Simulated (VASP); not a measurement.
# Si in VASP: notebook

The runs below take Si through single point, with PBE.

All numbers are computed with VASP 6.6.1; they aren't measurements. Logs are shortened: lines on timing, memory, paths and dates and some standing lists are left out, and cuts for length are marked.

## 1. The cell of the first run

The cell holds a slab with vacuum, 2 atoms: a = 3.750 Å, b = 3.750 Å, c = 28.000 Å, α = 90.00°, β = 90.00°, γ = 120.00°.

## 2. Single point, PBE

File INCAR:

```
SYSTEM = Si
PREC = Accurate
ENCUT = 520
EDIFF = 1E-7
ISMEAR = 0
SIGMA = 0.1
LREAL = .FALSE.
LASPH = .TRUE.
NELM = 100
ALGO = Normal
ISIF = 2
LWAVE = .FALSE.
LCHARG = .TRUE.
LDIPOL = .TRUE.
IDIPOL = 3
DIPOL = 0.5 0.5 0.500
GGA = PE
LELF = .TRUE.
LVHAR = .TRUE.
LVACPOTAV = .TRUE.
NBANDS = 11
```

File KPOINTS:

```
Automatic mesh
0
G
  15 15 1
  0 0 0
```

File POSCAR:

```
Si
1.0
    3.7500000000      0.0000000000      0.0000000000
   -1.8750000000      3.2475952642      0.0000000000
    0.0000000000      0.0000000000     28.0000000000
Si
2
Direct
    0.3333333333      0.6666666667      0.5051071429
    0.6666666667      0.3333333333      0.4948928571
```

Potentials or basis: VASP PAW PBE potentials, release 64 (Si).

The run is started by

```sh
> cat potpaw_PBE.64/Si/POTCAR > POTCAR
> mpirun -np 1 vasp_std > vasp.out
```

OUTCAR:

```text
SYSTEM = Si
   PREC = Accurate
   ENCUT = 520
   EDIFF = 1E-7
   ISMEAR = 0
   LREAL = .FALSE.
   LASPH = .TRUE.
   NELM = 100
   ISIF = 2
   GGA = PE

 ion  position               nearest neighbor table
   1  0.333  0.667  0.505-   2 2.18   2 2.18   2 2.18
   2  0.667  0.333  0.495-   1 2.18   1 2.18   1 2.18

  LATTYP: Found a hexagonal cell.
 ALAT       =     3.7500000000
 C/A-ratio  =     7.4666666667

  Lattice vectors:

 A1 = (   3.7500000000,   0.0000000000,   0.0000000000)
 A2 = (  -1.8750000000,   3.2475952642,   0.0000000000)
 A3 = (   0.0000000000,   0.0000000000,  28.0000000000)

Analysis of symmetry for initial positions (statically):
=====================================================================
 Subroutine PRICEL returns:
 Original cell was already a primitive cell.

 Routine SETGRP: Setting up the symmetry group for a
 hexagonal supercell.

 Subroutine GETGRP returns: Found 12 space group operations
 (whereof 12 operations were pure point group operations)
 out of a pool of 24 trial point group operations.

The static configuration has the point symmetry D_3d.

Analysis of symmetry for dynamics (positions and initial velocities):
=====================================================================
 Subroutine PRICEL returns:
 Original cell was already a primitive cell.

 Routine SETGRP: Setting up the symmetry group for a
 hexagonal supercell.

 Subroutine GETGRP returns: Found 12 space group operations
 (whereof 12 operations were pure point group operations)
 out of a pool of 24 trial point group operations.

The dynamic configuration has the point symmetry D_3d.

 Subroutine INISYM returns: Found 12 space group operations
 (whereof 12 operations are pure point group operations),
 and found     1 'primitive' translations

----------------------------------------------------------------------------------------

                                     Primitive cell

  volume of cell :     340.9975

  direct lattice vectors                    reciprocal lattice vectors
     3.750000000  0.000000000  0.000000000     0.266666667  0.153960072  0.000000000
    -1.875000000  3.247595264  0.000000000     0.000000000  0.307920144  0.000000000
     0.000000000  0.000000000 28.000000000     0.000000000  0.000000000  0.035714286

  length of vectors
     3.750000000  3.750000000 28.000000000     0.307920144  0.307920144  0.035714286

  position of ions in fractional coordinates (direct lattice)
     0.333333333  0.666666667  0.505107143
     0.666666667  0.333333333  0.494892857

  ion indices of the primitive-cell ions
   primitive index   ion index
                 1           1
                 2           2

----------------------------------------------------------------------------------------

 KPOINTS: Automatic mesh

Automatic generation of k-mesh.
 Grid dimensions read from file:
 generate k-points for:   15   15    1

 Generating k-lattice:

  Cartesian coordinates                     Fractional coordinates (reciprocal lattice)
     0.017777778  0.010264005  0.000000000     0.066666667  0.000000000  0.000000000
     0.000000000  0.020528010  0.000000000     0.000000000  0.066666667  0.000000000
     0.000000000  0.000000000  0.035714286     0.000000000  0.000000000  1.000000000

  Length of vectors
     0.020528010  0.020528010  0.035714286

  Shift w.r.t. Gamma in fractional coordinates (k-lattice)
     0.000000000  0.000000000  0.000000000

 Subroutine IBZKPT returns following result:
 ===========================================

 Found     27 irreducible k-points:

 Following reciprocal coordinates:
            Coordinates               Weight
  0.000000  0.000000  0.000000      1.000000
  0.066667 -0.000000  0.000000      6.000000
  0.133333  0.000000  0.000000      6.000000
  0.200000 -0.000000  0.000000      6.000000
  0.266667  0.000000  0.000000      6.000000
  0.333333  0.000000  0.000000      6.000000
[... 16 lines left out ...]
  0.333333  0.200000  0.000000     12.000000
  0.400000  0.200000  0.000000      6.000000
 [... further k-points ...]
   k-points           NKPTS =     27   k-points in BZ     NKDIM =     27   number of bands    NBANDS=     11
   number of dos      NEDOS =    301   number of ions     NIONS =      2
   total plane-waves  NPLWV = 164640
   dimension x,y,z NGX =    28 NGY =   28 NGZ =  210
   dimension x,y,z NGXF=    56 NGYF=   56 NGZF=  420
   ions per type =               2
   NGX,Y,Z   is equivalent  to a cutoff of  12.41, 12.41, 12.47 a.u.
   NGXF,Y,Z  is equivalent  to a cutoff of  24.83, 24.83, 24.94 a.u.
 SYSTEM =  Si
   PREC   = accura    normal or accurate (medium, high low for compatibility)
   ISTART =      0    job   : 0-new  1-cont  2-samecut
   ICHARG =      2    charge: 1-file 2-atom 10-const
   ISPIN  =      1    spin polarized calculation?
   LNONCOLLINEAR =      F non collinear calculations
   LSORBIT =      F    spin-orbit coupling
   LASPH  =      T    aspherical Exc in radial PAW
   ENCUT  =  520.0 eV  38.22 Ry    6.18 a.u.   6.97  6.97 52.06*2*pi/ulx,y,z
   NELM   =    100;   NELMIN=  2; NELMDL= -5     # of ELM steps
   EDIFF  = 0.1E-06   stopping-criterion for ELM
   LREAL  =      F    real-space projection
   EDIFFG = 0.1E-05   stopping-criterion for IOM
   NSW    =      0    number of steps for IOM
   IBRION =     -1    ionic relax: 0-MD 1-quasi-New 2-CG
   NFREE  =      0    steps in history (QN), initial steepest desc. (CG)
   ISIF   =      2    stress and relaxation
   ISYM   =      2    0-nonsym 1-usesym 2-fastsym
   POTIM  = 0.5000    time-step for ionic-motion
   TEBEG  =    0.0;   TEEND  =   0.0 temperature during run
   PSTRESS=    0.0 pullay stress
   NELECT =       8.0000    total number of electrons
   NUPDOWN=      -1.0000    fix difference up-down
   EMIN   =  10.00;   EMAX   =-10.00  energy-range for DOS
   EFERMI =   0.00;   METHOD = LEGACY
   ISMEAR =     0;   SIGMA  =   0.10  broadening in eV -4-tet -1-fermi 0-gaus
   EFERMI_NEDOS =   21; number of points for ismear=-14 and -15
   IALGO  =     38    algorithm
   IMIX   =      4    mixing-type and parameters
     AMIX     =   0.40;   BMIX     =  1.00
     AMIX_MAG =   1.60;   BMIX_MAG =  1.00
  volume/ion in A,a.u.               =     170.50      1150.58
  Fermi-wavevector in a.u.,A,eV,Ry     =   0.468656  0.885632  2.988366  0.219639
  Thomas-Fermi vector in A             =   1.459759
   LORBIT       =      0    0 simple, 1 ext, 2 COOP (PROOUT), +10 PAW based schemes
   GGA     = PE    functional components
   LHFCALC =     F    Hartree Fock is set to
   AEXX    =    0.0000 exact exchange contribution
   IVDW    =     0    specifies the selected vdW correction
   LEPSILON=     F    determine dielectric tensor
   LRPA    =     F    only Hartree local field effects (RPA)
 non-spin polarized calculation
 Gauss-broadening in eV      SIGMA  =   0.10
  energy-cutoff  :      520.00
  volume of cell :      341.00
 maximum number of plane-waves:      9235
 NGX is ok and might be reduce to    28
   NGX = 13   NGY = 13   NGZ =105

 number of electron       8.0000000 magnetization

 dipolmoment           0.000000      0.000000     -0.000000 electrons x Angstroem

 Free energy of the ion-electron system (eV)
  ---------------------------------------------------
  ext. energy  EPLUGINS =         0.00000000
  ---------------------------------------------------
  free energy    TOTEN  =        -9.42456666 eV

  energy without entropy =       -9.42356365  energy(sigma->0) =       -9.42406516

 E-fermi :  -3.2918     XC(G=0):  -1.5589

 val. band max:       -3.2917522431   @ k =   0.3333   0.3333   0.0000
 cond. band min:      -2.8276810124   @ k =   0.3333   0.2667   0.0000
 fundamental gap:      0.4640712307
 Fermi energy:        -3.2917522428

 k-point     1 :       0.0000    0.0000    0.0000
  band No.  band energies     occupation
      1     -14.9786      2.00000
      2      -6.6936      2.00000
      3      -4.7583      2.00000
      4      -4.7583      2.00000
      5      -0.6706      0.00000
      6      -0.5381      0.00000
      7      -0.3962      0.00000
      8      -0.3962      0.00000
      9       0.9779      0.00000
     10       1.2714      0.00000
     11       1.7151      0.00000

 k-point     2 :       0.0667   -0.0000    0.0000
  band No.  band energies     occupation
      1     -14.9228      2.00000
      2      -6.6423      2.00000
      3      -5.1555      2.00000
      4      -4.8613      2.00000
      5      -0.6009      0.00000
      6      -0.4846      0.00000
      7      -0.1848      0.00000
      8      -0.1789      0.00000
      9       1.0402      0.00000
     10       1.3337      0.00000
     11       1.7780      0.00000

 k-point     3 :       0.1333    0.0000    0.0000
  band No.  band energies     occupation
      1     -14.7561      2.00000
      2      -6.5102      2.00000
      3      -6.0279      2.00000
      4      -5.1170      2.00000
      5      -0.9087      0.00000
      6      -0.3368      0.00000
      7       0.3955      0.00000
      8       0.7607      0.00000
      9       1.2279      0.00000
     10       1.5155      0.00000
     11       1.8973      0.00000
[... 267 lines left out ...]
 k-point    23 :       0.3333    0.2000    0.0000
  band No.  band energies     occupation
      1     -12.4803      2.00000
      2     -10.5561      2.00000
      3      -7.6347      2.00000
      4      -4.2650      2.00000
      5      -2.3972      0.00000
      6       0.2004      0.00000
      7       1.3822      0.00000
      8       2.5181      0.00000
      9       3.0246      0.00000
     10       4.0937      0.00000
     11       4.3707      0.00000

 k-point    24 :       0.4000    0.2000    0.0000
  band No.  band energies     occupation
      1     -12.1583      2.00000
      2     -10.9394      2.00000
      3      -7.7157      2.00000
      4      -3.9638      2.00000
      5      -2.7493      0.00000
      6       0.1597      0.00000
      7       1.2865      0.00000
      8       2.9915      0.00000
      9       3.3883      0.00000
     10       4.8153      0.00000
     11       4.8892      0.00000

 [... further k-points ...]

------------------------ aborting loop because EDIFF is reached ----------------------------------------

 vacuum level on the upper side and lower side of the slab       (xc-potential included)        -0.079        -0.079

  FORCE on cell =-STRESS in cart. coord.  units (eV):
  Direction    XX          YY          ZZ          XY          YZ          ZX
  --------------------------------------------------------------------------------------
  -------------------------------------------------------------------------------------
  Total        3.7501147      3.7501147      0.1018383      0.0000000      0.0000000      0.0000000
  in kB       17.6199201     17.6199201      0.4784876      0.0000000      0.0000000      0.0000000
  external PRESSURE =      11.9061093 kB  Pullay stress =       0.0000000 kB

 VOLUME and BASIS-vectors are now :
 -----------------------------------------------------------------------------
  energy-cutoff  :      520.00
  volume of cell :      341.00
      direct lattice vectors                 reciprocal lattice vectors
     3.750000000  0.000000000  0.000000000     0.266666667  0.153960072  0.000000000
    -1.875000000  3.247595264  0.000000000     0.000000000  0.307920144  0.000000000
     0.000000000  0.000000000 28.000000000     0.000000000  0.000000000  0.035714286

 POSITION                                       TOTAL-FORCE (eV/Angst)
 -----------------------------------------------------------------------------------
     -0.00000      2.16506     14.14300         0.000000      0.000000      0.369060
      1.87500      1.08253     13.85700        -0.000000     -0.000000     -0.369060
 -----------------------------------------------------------------------------------
    total drift:                               -0.000000      0.000000     -0.000000

  FREE ENERGIE OF THE ION-ELECTRON SYSTEM (eV)
  ---------------------------------------------------
  free  energy   TOTEN  =        -9.4245666571 eV

  energy  without entropy=       -9.4235636534  energy(sigma->0) =       -9.42406516

 vacuum level on the upper side and lower side of the slab         1.244         1.244
```

Run time: 4.2 min. Hardware: 1 thread of AMD EPYC 7R13 (Zen 3), shared host; peak memory 0.39 GiB.

Results:

| Property | Result |
| --- | --- |
| Free energy | -9.4246 eV |
| Largest force | 0.369 eV/Å |
| Band gap on the k mesh | zero (filled and empty bands touch) |
| Work function of the upper face | 4.54 eV |
| Work function of the lower face | 4.54 eV |

Forces on the atoms (eV/Å):
```
Si   0.000  0.000  0.369
Si   0.000  0.000 -0.369
```

## 3. Single point, PBE

File INCAR:

```
SYSTEM = Si
ALGO = Normal
DIPOL = 0.5 0.5 0.500
EDIFF = 1E-6
ENCUT = 520
GGA = PE
IDIPOL = 3
ISIF = 2
ISMEAR = 0
LASPH = .TRUE.
LCHARG = .FALSE.
LDIPOL = .TRUE.
LREAL = .FALSE.
LWAVE = .FALSE.
NBANDS = 11
NELM = 60
PREC = Accurate
SIGMA = 0.1
```

File KPOINTS:

```
k-points
0
G
  15 15 1
  0 0 0
```

File POSCAR:

```
Si
1.0
    3.7500000000      0.0000000000      0.0000000000
   -1.8750000000      3.2475952642      0.0000000000
    0.0000000000      0.0000000000     28.0000000000
Si
2
Direct
    0.3333333333      0.6666666667      0.5101964286
    0.6666666667      0.3333333333      0.4898035714
```

Potentials or basis: VASP PAW PBE potentials, release 64 (Si).

The run is started by

```sh
> cat potpaw_PBE.64/Si/POTCAR > POTCAR
> mpirun -np 1 vasp_std > vasp.out
```

Wall time 3.3 min (1 thread of AMD EPYC 7R13 (Zen 3), shared host); peak memory 0.4 GiB.

The run converged. Its results:

```
Free energy            : -9.5007 eV
Band gap on the k mesh : zero (filled and empty bands touch)
```

Forces on the atoms (eV/Å):
```
Si   0.000  0.000  0.003
Si   0.000  0.000 -0.003
```

Levels at points of the mesh, in eV from the Fermi level:
```csv
k point,band 1,band 2,band 3,band 4,band 5,band 6,band 7,band 8
"(0.00, 0.00, 0.00)",-11.21,-3.40,-0.81,-0.81,2.24,2.93,3.38,3.38
```

## 4. Single point, PBE

File INCAR:

```
PREC = Accurate ; ENCUT = 520
EDIFF = 1E-6 ; ISMEAR = 0
SIGMA = 0.1 ; LREAL = False
LASPH = True ; NELM = 60
ALGO = Normal ; ISIF = 2
LWAVE = False ; LCHARG = False
LDIPOL = True ; IDIPOL = 3
DIPOL = 0.5 0.5 0.500 ; GGA = PE
NBANDS = 11
```

File KPOINTS:

```
Automatic mesh
0
Gamma
  15 15 1
```

File POSCAR:

```
Si
1.0
    3.7500000000      0.0000000000      0.0000000000
   -1.8750000000      3.2475952642      0.0000000000
    0.0000000000      0.0000000000     28.0000000000
Si
2
Direct
    0.3333333333      0.6666666667      0.5153035714
    0.6666666667      0.3333333333      0.4846964286
```

The run is started by

```sh
> cat potpaw_PBE.64/Si/POTCAR > POTCAR
> mpirun -np 1 vasp_std > vasp.out
```

Run time: 3 min. Hardware: 1 thread of AMD EPYC 7R13 (Zen 3), shared host; peak memory 0.39 GiB.

It converged, with:

| Item | Value |
| --- | --- |
| Free energy | -9.3330 eV |
| Largest force | 1.269 eV/Å |
| Band gap on the k mesh | zero (band 4 reaches -3.21 eV, above the bottom of band 5 at -3.39 eV) |

Forces on the atoms (eV/Å):
```
Si   0.000  0.000 -1.269
Si   0.000  0.000  1.269
```

Levels at points of the mesh, in eV from the Fermi level:
| k point | band 2 | band 3 | band 4 | band 5 | band 6 | band 7 |
| --- | --- | --- | --- | --- | --- | --- |
| (0.00, 0.00, 0.00) | -3.61 | 0.03 | 0.03 | 1.51 | 3.38 | 3.91 |

## 5. Single point, PBE

File INCAR:

```
PREC     = Accurate       # precision mode
ENCUT    = 520            # plane-wave cutoff, eV
EDIFF    = 1E-6           # SCF threshold, eV
ISMEAR   = 0              # smearing method
SIGMA    = 0.1            # smearing width, eV
LREAL    = False          # projectors in reciprocal space
LASPH    = True           # aspherical terms in the spheres
NELM     = 100            # most SCF steps
ALGO     = Normal         # electronic algorithm
ISIF     = 2              # what is computed and relaxed
LWAVE    = False          # write WAVECAR
LCHARG   = False          # write CHGCAR
LDIPOL   = True         
IDIPOL   = 3            
DIPOL    = 0.5 0.5 0.500
GGA      = PE             # functional
NBANDS   = 11             # bands
```

File KPOINTS:

```
regular mesh
0
Gamma
  15 15 1
```

File POSCAR:

```
Si
1.0
    3.7500000000      0.0000000000      0.0000000000
   -1.8750000000      3.2475952642      0.0000000000
    0.0000000000      0.0000000000     28.0000000000
Si
2
Direct
    0.3333333333      0.6666666667      0.5025535714
    0.6666666667      0.3333333333      0.4974464286
```

The run is started by

```sh
> cat potpaw_PBE.64/Si/POTCAR > POTCAR
> mpirun -np 1 vasp_std > vasp.out
```

Wall time 98 s (1 thread of AMD EPYC 7R13 (Zen 3), shared host); peak memory 0.39 GiB.

The run converged. Its results:

```yaml
Free_energy: -9.3780 eV
Largest_force: 0.237 eV/Å
Band_gap_on_the_k_mesh: zero (filled and empty bands touch)
```

Forces in eV/Å, atoms in the order of the input:
```
Si   0.000  0.000  0.237
Si   0.000  0.000 -0.237
```

Levels at points of the mesh, in eV from the Fermi level:
```tsv
k point	band 1	band 2	band 3	band 4	band 5	band 6	band 7	band 8
(0.00, 0.00, 0.00)	-11.81	-3.41	-1.64	-1.64	2.56	2.76	2.76	2.89
```

(Part 1 of 2 ends here.)
